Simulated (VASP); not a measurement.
# CrGe4Mo (Cmmm) in VASP: single point with r2SCAN

Aim: the single point of CrGe4Mo with r2SCAN.

All numbers are computed with VASP 6.6.1; they aren't measurements. Logs are shortened: lines on timing, memory, paths and dates and some standing lists are left out, and cuts for length are marked.

### Step 1. The cell of the first run

It takes space group Cmmm (No. 65, orthorhombic). The conventional cell has a = 4.656 Å, b = 8.186 Å, c = 4.654 Å, α = 90.00°, β = 90.00°, γ = 90.00°. Cr (site symmetry mmm) has 10 Ge at 2.67 to 2.77 Å and 4 Mo at 3.29 Å within 3.5 Å. Ge (site symmetry m2m) has 9 Ge at 2.65 to 3.29 Å and 2 Mo at 2.68 Å and 3 Cr at 2.68 to 2.77 Å within 3.5 Å. Ge (site symmetry m2m) has 9 Ge at 2.62 to 3.29 Å and 2 Cr at 2.67 Å and 3 Mo at 2.67 to 2.78 Å within 3.5 Å. Mo (site symmetry mmm) has 10 Ge at 2.67 to 2.78 Å and 4 Cr at 3.29 Å within 3.5 Å.

### Step 2. Single point, r2SCAN

Input file POSCAR:

```
CrGe4Mo
1.0
    2.3277631000     -4.0928132000      0.0000000000
    2.3277631000      4.0928132000      0.0000000000
    0.0000000000      0.0000000000      4.6537342000
Cr Ge Mo
1 4 1
Direct
    0.0000000000      0.0000000000      0.0000000000
    0.6619040000      0.3380960000      0.0000000000
    0.1599670000      0.8400330000      0.5000000000
    0.3380960000      0.6619040000      0.0000000000
    0.8400330000      0.1599670000      0.5000000000
    0.5000000000      0.5000000000      0.5000000000
```

Input file INCAR.step1:

```
SYSTEM = CrGe4Mo
PREC     = Accurate       ! precision mode
ENCUT    = 520            ! plane-wave cutoff, eV
ISMEAR   = 0              ! smearing method
SIGMA    = 0.1            ! smearing width, eV
LREAL    = .False.        ! projectors in reciprocal space
LASPH    = .True.         ! aspherical terms in the spheres
NELM     = 60             ! most SCF steps
NBANDS   = 50             ! bands
GGA      = PE             ! functional
ALGO     = Normal         ! electronic algorithm
EDIFF    = 1E-4           ! SCF threshold, eV
LWAVE    = .True.         ! write WAVECAR
LCHARG   = .False.        ! write CHGCAR
```

Input file INCAR.step2:

```
SYSTEM = CrGe4Mo
PREC     = Accurate       ! precision mode
ENCUT    = 520            ! plane-wave cutoff, eV
EDIFF    = 1E-6           ! SCF threshold, eV
ISMEAR   = 0              ! smearing method
SIGMA    = 0.1            ! smearing width, eV
LREAL    = .False.        ! projectors in reciprocal space
LASPH    = .True.         ! aspherical terms in the spheres
NELM     = 60             ! most SCF steps
ALGO     = Normal         ! electronic algorithm
ISIF     = 2              ! what is computed and relaxed
LWAVE    = .False.        ! write WAVECAR
LCHARG   = .False.        ! write CHGCAR
METAGGA  = R2SCAN         ! meta-GGA
LMIXTAU  = .True.       
NBANDS   = 50             ! bands
ISTART   = 1
```

Input file KPOINTS:

```
Automatic mesh
0
Gamma
  10 10 8
  0 0 0
```

Potentials or basis: VASP PAW PBE potentials, release 64 (Cr_pv, Ge_d, Mo_sv).

Run with:

```sh
$ cat potpaw_PBE.64/Cr_pv/POTCAR potpaw_PBE.64/Ge_d/POTCAR potpaw_PBE.64/Mo_sv/POTCAR > POTCAR
$ cp INCAR.step1 INCAR
$ mpirun -np 1 vasp_std > vasp.out
$ cp INCAR.step2 INCAR
$ mpirun -np 1 vasp_std > vasp.out
```

OUTCAR:

```text
SYSTEM = CrGe4Mo
   PREC = Accurate
   ENCUT = 520
   EDIFF = 1E-6
   ISMEAR = 0
   LREAL = .False.
   LASPH = .True.
   NELM = 60
   ISIF = 2
   METAGGA = R2SCAN
   ISTART = 1

 ion  position               nearest neighbor table
   1  0.000  0.000  0.000-   3 2.67   5 2.67   3 2.67   5 2.67   2 2.68   4 2.68   2 2.68   4 2.68
                             4 2.77   2 2.77   6 3.29   6 3.29   6 3.29   6 3.29
   2  0.662  0.338  0.000-   4 2.65   6 2.68   6 2.68   1 2.68   1 2.68   4 2.74   4 2.74   5 2.75
                             5 2.75   1 2.77
   3  0.160  0.840  0.500-   5 2.62   1 2.67   1 2.67   6 2.67   6 2.67   4 2.75   4 2.75   5 2.76
                             5 2.76   6 2.78
   4  0.338  0.662  0.000-   2 2.65   6 2.68   6 2.68   1 2.68   1 2.68   2 2.74   2 2.74   3 2.75
                             3 2.75   1 2.77
   5  0.840  0.160  0.500-   3 2.62   1 2.67   1 2.67   6 2.67   6 2.67   2 2.75   2 2.75   3 2.76
                             3 2.76   6 2.78
   6  0.500  0.500  0.500-   3 2.67   5 2.67   3 2.67   5 2.67   2 2.68   4 2.68   2 2.68   4 2.68
                             3 2.78   5 2.78   1 3.29   1 3.29   1 3.29   1 3.29

  LATTYP: Found a base centered orthorhombic cell.
 ALAT       =     4.6555262000
 B/A-ratio  =     1.7582601941
 C/A-ratio  =     0.9996150811

  Lattice vectors:

 A1 = (   2.3277631000,  -4.0928132000,   0.0000000000)
 A2 = (   2.3277631000,   4.0928132000,   0.0000000000)
 A3 = (   0.0000000000,   0.0000000000,   4.6537342000)

Analysis of symmetry for initial positions (statically):
=====================================================================
 Subroutine PRICEL returns:
 Original cell was already a primitive cell.

 Routine SETGRP: Setting up the symmetry group for a
 base centered orthorhombic supercell.

 Subroutine GETGRP returns: Found  8 space group operations
 (whereof  8 operations were pure point group operations)
 out of a pool of  8 trial point group operations.

The static configuration has the point symmetry D_2h.

Analysis of symmetry for dynamics (positions and initial velocities):
=====================================================================
 Subroutine PRICEL returns:
 Original cell was already a primitive cell.

 Routine SETGRP: Setting up the symmetry group for a
 base centered orthorhombic supercell.

 Subroutine GETGRP returns: Found  8 space group operations
 (whereof  8 operations were pure point group operations)
 out of a pool of  8 trial point group operations.

The dynamic configuration has the point symmetry D_2h.

 Subroutine INISYM returns: Found  8 space group operations
 (whereof  8 operations are pure point group operations),
 and found     1 'primitive' translations

----------------------------------------------------------------------------------------

                                     Primitive cell

  volume of cell :      88.6732

  direct lattice vectors                    reciprocal lattice vectors
     2.327763100 -4.092813200  0.000000000     0.214798490 -0.122165360  0.000000000
     2.327763100  4.092813200  0.000000000     0.214798490  0.122165360  0.000000000
     0.000000000  0.000000000  4.653734200     0.000000000  0.000000000  0.214881202

  length of vectors
     4.708460570  4.708460570  4.653734200     0.247108816  0.247108816  0.214881202

  position of ions in fractional coordinates (direct lattice)
     0.000000000  0.000000000  0.000000000
     0.661904000  0.338096000  0.000000000
     0.159967000  0.840033000  0.500000000
     0.338096000  0.661904000  0.000000000
     0.840033000  0.159967000  0.500000000
     0.500000000  0.500000000  0.500000000

  ion indices of the primitive-cell ions
   primitive index   ion index
                 1           1
                 2           2
                 3           3
                 4           4
                 5           5
                 6           6

----------------------------------------------------------------------------------------

 KPOINTS: Automatic mesh

Automatic generation of k-mesh.
 Grid dimensions read from file:
 generate k-points for:   10   10    8

 Generating k-lattice:

  Cartesian coordinates                     Fractional coordinates (reciprocal lattice)
     0.021479849 -0.012216536  0.000000000     0.100000000  0.000000000  0.000000000
     0.021479849  0.012216536  0.000000000     0.000000000  0.100000000  0.000000000
     0.000000000  0.000000000  0.026860150     0.000000000  0.000000000  0.125000000

  Length of vectors
     0.024710882  0.024710882  0.026860150

  Shift w.r.t. Gamma in fractional coordinates (k-lattice)
     0.000000000  0.000000000  0.000000000

 Subroutine IBZKPT returns following result:
 ===========================================

 Found    155 irreducible k-points:

 Following reciprocal coordinates:
            Coordinates               Weight
  0.000000  0.000000  0.000000      1.000000
  0.100000 -0.000000  0.000000      4.000000
  0.200000 -0.000000  0.000000      4.000000
  0.300000  0.000000  0.000000      4.000000
  0.400000 -0.000000  0.000000      4.000000
  0.500000 -0.000000  0.000000      2.000000
[... 16 lines left out ...]
  0.300000  0.300000  0.000000      2.000000
  0.400000  0.300000  0.000000      4.000000
 [... further k-points ...]
   k-points           NKPTS =    155   k-points in BZ     NKDIM =    155   number of bands    NBANDS=     50
   number of dos      NEDOS =    301   number of ions     NIONS =      6
   total plane-waves  NPLWV =  46656
   dimension x,y,z NGX =    36 NGY =   36 NGZ =   36
   dimension x,y,z NGXF=    72 NGYF=   72 NGZF=   72
   ions per type =               1   4   1
   NGX,Y,Z   is equivalent  to a cutoff of  12.71, 12.71, 12.86 a.u.
   NGXF,Y,Z  is equivalent  to a cutoff of  25.42, 25.42, 25.72 a.u.
 SYSTEM =  CrGe4Mo
   PREC   = accura    normal or accurate (medium, high low for compatibility)
   ISTART =      1    job   : 0-new  1-cont  2-samecut
   ICHARG =      0    charge: 1-file 2-atom 10-const
   ISPIN  =      1    spin polarized calculation?
   LNONCOLLINEAR =      F non collinear calculations
   LSORBIT =      F    spin-orbit coupling
   LASPH  =      T    aspherical Exc in radial PAW
   ENCUT  =  520.0 eV  38.22 Ry    6.18 a.u.   8.75  8.75  8.65*2*pi/ulx,y,z
   NELM   =     60;   NELMIN=  2; NELMDL=  0     # of ELM steps
   EDIFF  = 0.1E-05   stopping-criterion for ELM
   LREAL  =      F    real-space projection
   EDIFFG = 0.1E-04   stopping-criterion for IOM
   NSW    =      0    number of steps for IOM
   IBRION =     -1    ionic relax: 0-MD 1-quasi-New 2-CG
   NFREE  =      0    steps in history (QN), initial steepest desc. (CG)
   ISIF   =      2    stress and relaxation
   ISYM   =      2    0-nonsym 1-usesym 2-fastsym
   POTIM  = 0.5000    time-step for ionic-motion
   TEBEG  =    0.0;   TEEND  =   0.0 temperature during run
   PSTRESS=    0.0 pullay stress
   NELECT =      82.0000    total number of electrons
   NUPDOWN=      -1.0000    fix difference up-down
   EMIN   =  10.00;   EMAX   =-10.00  energy-range for DOS
   EFERMI =   0.00;   METHOD = LEGACY
   ISMEAR =     0;   SIGMA  =   0.10  broadening in eV -4-tet -1-fermi 0-gaus
   EFERMI_NEDOS =   21; number of points for ismear=-14 and -15
   IALGO  =     38    algorithm
   IMIX   =      4    mixing-type and parameters
     AMIX     =   0.40;   BMIX     =  1.00
     AMIX_MAG =   1.60;   BMIX_MAG =  1.00
  volume/ion in A,a.u.               =      14.78        99.73
  Fermi-wavevector in a.u.,A,eV,Ry     =   1.594956  3.014030 34.611649  2.543884
  Thomas-Fermi vector in A             =   2.692950
   LORBIT       =      0    0 simple, 1 ext, 2 COOP (PROOUT), +10 PAW based schemes
   METAGGA = R2SCAN    functional components
   LHFCALC =     F    Hartree Fock is set to
   AEXX    =    0.0000 exact exchange contribution
   IVDW    =     0    specifies the selected vdW correction
   LEPSILON=     F    determine dielectric tensor
   LRPA    =     F    only Hartree local field effects (RPA)
 non-spin polarized calculation
 Gauss-broadening in eV      SIGMA  =   0.10
  energy-cutoff  :      520.00
  volume of cell :       88.67
 maximum number of plane-waves:      2421
   NGX = 17   NGY = 17   NGZ = 17

 number of electron      82.0000033 magnetization

 Free energy of the ion-electron system (eV)
  ---------------------------------------------------
  ext. energy  EPLUGINS =         0.00000000
  ---------------------------------------------------
  free energy    TOTEN  =       -96.18338459 eV

  energy without entropy =      -96.18062870  energy(sigma->0) =      -96.18200665

 E-fermi :   9.7803     XC(G=0): -14.0260

 val. band max:        9.7776295533   @ k =   0.5000   0.4000   0.1250
 cond. band min:       9.7837254533   @ k =   0.5000   0.5000   0.2500
 fundamental gap:      0.0060959000
 Fermi energy:         9.7803265070

 k-point     1 :       0.0000    0.0000    0.0000
  band No.  band energies     occupation
      1     -52.9640      2.00000
      2     -34.8354      2.00000
      3     -34.8261      2.00000
      4     -34.7921      2.00000
      5     -26.4202      2.00000
      6     -26.4084      2.00000
[... 42 lines left out ...]
     49      13.5732      0.00000
     50      13.7174      0.00000

 k-point     2 :       0.1000   -0.0000    0.0000
  band No.  band energies     occupation
      1     -52.9639      2.00000
      2     -34.8354      2.00000
      3     -34.8262      2.00000
      4     -34.7921      2.00000
      5     -26.4209      2.00000
      6     -26.4084      2.00000
[... 42 lines left out ...]
     49      13.4337      0.00000
     50      13.9005      0.00000

 k-point     3 :       0.2000   -0.0000    0.0000
  band No.  band energies     occupation
      1     -52.9639      2.00000
      2     -34.8353      2.00000
      3     -34.8263      2.00000
      4     -34.7922      2.00000
      5     -26.4226      2.00000
      6     -26.4084      2.00000
[... 1102 lines left out ...]
     49      13.6139      0.00000
     50      13.8009      0.00000

 k-point    24 :       0.4000    0.3000    0.0000
  band No.  band energies     occupation
      1     -52.9637      2.00000
      2     -34.8353      2.00000
      3     -34.8266      2.00000
      4     -34.7926      2.00000
      5     -26.4249      2.00000
      6     -26.4082      2.00000
[... 42 lines left out ...]
     49      13.5813      0.00000
     50      14.4403      0.00000

 [... further k-points ...]

------------------------ aborting loop because EDIFF is reached ----------------------------------------

  FORCE on cell =-STRESS in cart. coord.  units (eV):
  Direction    XX          YY          ZZ          XY          YZ          ZX
  --------------------------------------------------------------------------------------
  -------------------------------------------------------------------------------------
  Total       -1.9056689     -2.9418706     -1.9306857      0.0000000      0.0000000      0.0000000
  in kB      -34.4322784    -53.1547254    -34.8842899      0.0000000      0.0000000      0.0000000
  external PRESSURE =     -40.8237646 kB  Pullay stress =       0.0000000 kB

 VOLUME and BASIS-vectors are now :
 -----------------------------------------------------------------------------
  energy-cutoff  :      520.00
  volume of cell :       88.67
      direct lattice vectors                 reciprocal lattice vectors
     2.327763100 -4.092813200  0.000000000     0.214798490 -0.122165360  0.000000000
     2.327763100  4.092813200  0.000000000     0.214798490  0.122165360  0.000000000
     0.000000000  0.000000000  4.653734200     0.000000000  0.000000000  0.214881202

 POSITION                                       TOTAL-FORCE (eV/Angst)
 -----------------------------------------------------------------------------------
      0.00000      0.00000      0.00000         0.000000      0.000000      0.000000
      2.32776     -1.32529      0.00000         0.000000      0.116798      0.000000
      2.32776      2.78338      2.32687         0.000000      0.096555      0.000000
      2.32776      1.32529      0.00000         0.000000     -0.116798      0.000000
      2.32776     -2.78338      2.32687         0.000000     -0.096555      0.000000
      2.32776      0.00000      2.32687         0.000000      0.000000      0.000000
 -----------------------------------------------------------------------------------
    total drift:                               -0.000000     -0.000000      0.000000

  FREE ENERGIE OF THE ION-ELECTRON SYSTEM (eV)
  ---------------------------------------------------
  free  energy   TOTEN  =       -96.1833845886 eV

  energy  without entropy=      -96.1806287033  energy(sigma->0) =      -96.18200665
```

Wall time 66 min (1 thread of Oxide Virtual Turin-like, shared host); peak memory 0.62 GiB.

Results:

```
Free energy            : -96.1834 eV
Pressure               : -4.1 GPa
Largest force          : 0.117 eV/Å
Band gap on the k mesh : zero (bands 41 and 42 overlap by 0.47 eV)
```

Forces in eV/Å, atoms in the order of the input:
```
Cr   0.000  0.000  0.000
Ge   0.000  0.117  0.000
Ge   0.000  0.097  0.000
Ge   0.000 -0.117  0.000
Ge   0.000 -0.097  0.000
Mo   0.000  0.000  0.000
```

Levels at points of the mesh, in eV from the Fermi level:
| k point | band 37 | band 38 | band 39 | band 40 | band 41 | band 42 | band 43 | band 44 | band 45 | band 46 |
| --- | --- | --- | --- | --- | --- | --- | --- | --- | --- | --- |
| (0.00, 0.00, 0.00) | -2.03 | -2.01 | -1.82 | -1.58 | 0.13 | 1.47 | 1.50 | 2.25 | 2.78 | 3.13 |
| (0.50, 0.00, 0.00) | -2.24 | -2.19 | -1.88 | -1.34 | -1.13 | 0.81 | 0.94 | 1.67 | 1.70 | 2.06 |
| (0.50, 0.50, 0.00) | -1.64 | -1.17 | -0.48 | -0.47 | -0.41 | -0.33 | 0.15 | 1.46 | 1.62 | 2.63 |
| (0.00, 0.00, 0.50) | -2.49 | -1.97 | -1.92 | -1.49 | -1.39 | 1.14 | 1.87 | 2.02 | 2.16 | 2.57 |
| (0.50, 0.00, 0.50) | -1.94 | -1.66 | -1.52 | -0.20 | -0.19 | 1.31 | 1.48 | 2.43 | 2.52 | 3.82 |
| (0.50, 0.50, 0.50) | -1.69 | -1.18 | -1.09 | -0.62 | -0.48 | 0.42 | 0.71 | 0.79 | 1.55 | 2.32 |

Caveat: the cell stands under tension; the PAW data sets were made with another functional, which shifts forces and pressure a little; the run has no spin polarisation.
